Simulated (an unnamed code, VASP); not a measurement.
# YLuN2 in VASP and in the unnamed code

POSCAR

```
YLuN2
1.0
    3.4758975192      0.0000000000      0.0000000000
    0.0000000000      3.4758975192      0.0000000000
    0.0000000000      0.0000000000      4.9133492371
Y N Lu
1 2 1
Direct
    0.0000000000      0.0000000000      0.0000000000
    0.0000000000      0.0000000000      0.5000000000
    0.5000000000      0.5000000000      0.0000000000
    0.5000000000      0.5000000000      0.5000000000
```

The input INCAR.step1:

```
SYSTEM = YLuN2
ALGO = Normal
EDIFF = 1E-4
ENCUT = 520
GGA = PE
ISMEAR = -1
LASPH = .TRUE.
LCHARG = .FALSE.
LREAL = .FALSE.
LWAVE = .TRUE.
NBANDS = 31
NELM = 100
PREC = Accurate
SIGMA = 0.02
```

The input INCAR.step2:

```
SYSTEM = YLuN2
ALGO = Normal
EDIFF = 1E-7
ENCUT = 520
ISIF = 2
ISMEAR = -1
ISTART = 1
LASPH = .TRUE.
LCHARG = .TRUE.
LELF = .TRUE.
LMIXTAU = .TRUE.
LREAL = .FALSE.
LVHAR = .TRUE.
LWAVE = .FALSE.
METAGGA = R2SCAN
NBANDS = 31
NELM = 100
PREC = Accurate
SIGMA = 0.02
```

The input KPOINTS:

```
k-points
0
G
  6 6 4
  0 0 0
```

Input for the unnamed code:

```yaml
crystal:
  lattice:
    - [3.4758975192, 0.0, 0.0]
    - [0.0, 3.4758975192, 0.0]
    - [0.0, 0.0, 4.9133492371]
  atoms:
    - { symbol: "Y", position: [0.0, 0.0, 0.0] }
    - { symbol: "N", position: [0.0, 0.0, 0.5] }
    - { symbol: Lu, position: [0.5, 0.5, 0.5] }
    - { symbol: "N", position: [0.5, 0.5, 0.0] }
kpoints:
  mp_grid: { grid: [6, 6, 4] }
hamiltonian:
  xc: r2scan
scf:
  occupations: { method: fermi_dirac, width: 0.02 }
  n_extra_bands: 5
output:
  forces: true
  stress: true
  eigenvalues: true
```

Alike in both runs: task single point; functional r2SCAN; k mesh 6 × 6 × 4; occupations fermi-dirac, width 0.02 eV; no spin polarisation.

|  | VASP | unnamed code |
| --- | --- | --- |
| version | VASP 6.6.1 | unnamed code |
| potentials or method | VASP PAW PBE potentials, release 64 (Y_sv, N, Lu) | plane waves, PAW |
| plane-wave cutoff (eV) | 520 | 500 |
| valence electrons in the cell | 46 | 46 |

|  | VASP | unnamed code | unnamed code less VASP |
| --- | --- | --- | --- |
| pressure (GPa) | -8.7 | -9.2 | -0.48 |

VASP's potentials were made for PBE, not for r2SCAN. The functional is the same, so the differences come from potentials, cutoffs and numerics.

Spin-orbit coupling is off throughout.

Cost of the runs:

|  | VASP | unnamed code |
| --- | --- | --- |
| wall time | not given | 4.8 s |
| run on | 1 core | 2 threads |
| processor | AMD EPYC 7R43 (Zen 3) | Arm Neoverse V1 |
| launch command | `mpirun -np 1 vasp_std > vasp.out` | `dft run input.yaml --threads 2 --pin off --max-ram 2764MiB --backend cpu --events-out ev --progress --plain --runs-dir out` |

Each time is that of a single run on a host shared with other jobs, which can slow it. A run may also have computed things that aren't shown. The unnamed code was a development build. These times show the scale of the cost.
